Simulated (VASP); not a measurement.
# Al2O3: electric field gradients with PBE

The system is Al2O3.

```
CELL_PARAMETERS angstrom
2.38025 1.37424 4.33187
-2.38025 1.37424 4.33187
0.00000 -2.74848 4.33187
ATOMIC_POSITIONS crystal
Al 0.35208 0.35208 0.35208
Al 0.14792 0.14792 0.14792
Al 0.64792 0.64792 0.64792
Al 0.85208 0.85208 0.85208
O 0.55646 0.94354 0.25000
O 0.25000 0.55646 0.94354
O 0.94354 0.25000 0.55646
O 0.44354 0.05646 0.75000
O 0.75000 0.44354 0.05646
O 0.05646 0.75000 0.44354
```

```json
{
  "Program": "VASP 6.6.1",
  "Task": "electric field gradients",
  "Functional": "PBE",
  "Potentials or basis": "VASP PAW PBE potentials, release 64 (Al, O)",
  "Cutoff": "520 eV",
  "k mesh": "5 × 5 × 5",
  "Occupations": "tetrahedron",
  "Spin": "no spin polarisation",
  "Dipole correction": "no",
  "Further INCAR settings": "ALGO = Normal; EDIFF = 1e-08; NBANDS = 35"
}
```

```json
{
 "Pressure": "7.2 GPa",
 "Largest force": "0.004 eV/Å",
 "Band gap on the k mesh": "6.22 eV",
 "Largest electric field gradient by atom": "Al +6.2; O -37.7 V/Å²"
}
```

Forces in eV/Å, atoms in the order of the input:
```
Al   0.000  0.000 -0.004
Al   0.000  0.000  0.004
Al   0.000  0.000  0.004
Al   0.000  0.000 -0.004
O    0.001  0.000  0.000
O   -0.001  0.001  0.000
O   -0.001 -0.001  0.000
O   -0.001  0.000  0.000
O    0.001 -0.001  0.000
O    0.001  0.001  0.000
```

Stress tensor (GPa, compression positive):
```
7.40 0.00 0.00
0.00 7.40 0.00
0.00 0.00 6.82
```

Levels at points of the mesh, in eV from the valence-band top:
| k point | band 22 | band 23 | band 24 | band 25 | band 26 | band 27 |
| --- | --- | --- | --- | --- | --- | --- |
| (0.00, 0.00, 0.00) | -0.04 | -0.04 | 0.00 | 6.22 | 9.14 | 10.74 |

Electric field gradients, principal values (V/Å²):
| atom | least | middle | greatest (by size) |
| --- | --- | --- | --- |
| 1 Al | -3.091 | -3.091 | 6.182 |
| 2 Al | -3.091 | -3.091 | 6.182 |
| 3 Al | -3.091 | -3.091 | 6.182 |
| 4 Al | -3.091 | -3.091 | 6.182 |
| 5 O | 9.391 | 28.306 | -37.697 |
| 6 O | 9.391 | 28.306 | -37.697 |
| 7 O | 9.391 | 28.306 | -37.697 |
| 8 O | 9.391 | 28.306 | -37.697 |
| 9 O | 9.391 | 28.306 | -37.697 |
| 10 O | 9.391 | 28.306 | -37.697 |

Wall time 110 s on 1 thread of Intel Xeon 8481C, with other jobs on the host, peak memory 0.25 GiB.

Caveat: the cell stands under pressure; without QUAD_EFG the Cq values of the log hold for a quadrupole moment of 1 mb, not for the nuclei.
